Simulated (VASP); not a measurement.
Set up this calculation in VASP 6.6.1, as the native input.

* Task: relaxation of shape and atoms at fixed volume
* Functional: PBEsol
* Potentials or basis: VASP PAW PBE potentials, release 64 (Ra_sv, Br)
* Cutoff: 600 eV
* k mesh: 6 × 6 × 6
* Occupations: gaussian, width 0.05 eV
* Spin: no spin polarisation
* Dipole correction: no
* Further INCAR settings: ALGO = Normal; EDIFF = 1e-07; IBRION = 2; EDIFFG = -0.01; NSW = 60; ISIF = 4

The structure of RaBr2 lies in POSCAR:

```
RaBr2
1.0
    2.5329851870      1.4624196796      8.1733337987
   -2.5329851870      1.4624196796      8.1733337987
    0.0000000000     -2.9248393592      8.1733337987
Ra Br
1 2
Direct
    0.0000000000      0.0000000000      0.0000000000
    0.2724972938      0.2724972938      0.2724972938
    0.7275027062      0.7275027062      0.7275027062
```

One way to write it, as run:

INCAR

```
SYSTEM = RaBr2
  PREC = Accurate
  ENCUT = 600
  EDIFF = 1E-7
  ISMEAR = 0
  SIGMA = 0.05
  LREAL = .False.
  LASPH = .True.
  NELM = 100
  ALGO = Normal
  ISIF = 4
  LWAVE = .False.
  LCHARG = .False.
  GGA = PS
  IBRION = 2
  NSW = 60
  EDIFFG = -0.01
```

KPOINTS

```
Automatic mesh
0
Gamma
  6 6 6
  0 0 0
```

Potentials or basis: VASP PAW PBE potentials, release 64 (Ra_sv, Br).

Launch:

```bash
$ cat potpaw_PBE.64/Ra_sv/POTCAR potpaw_PBE.64/Br/POTCAR > POTCAR
$ mpirun -np 1 vasp_std > vasp.out
```

It gave:

The pressure after relaxing is 0.0 GPa and the largest force after relaxing is 0.005 eV/Å. The band gap on the k mesh is 4.52 eV (least direct gap 4.60 eV).

Caveat: the relaxation stopped at its first step, so nothing moved; the PAW data sets were made with another functional, which shifts forces and pressure a little; spin-orbit coupling is left out, which moves the levels of the heavy elements.

It took 3.7 min on 1 thread of Intel(R) Xeon(R) 6975P-C (Granite Rapids), with other jobs on the host, peak memory 0.74 GiB.
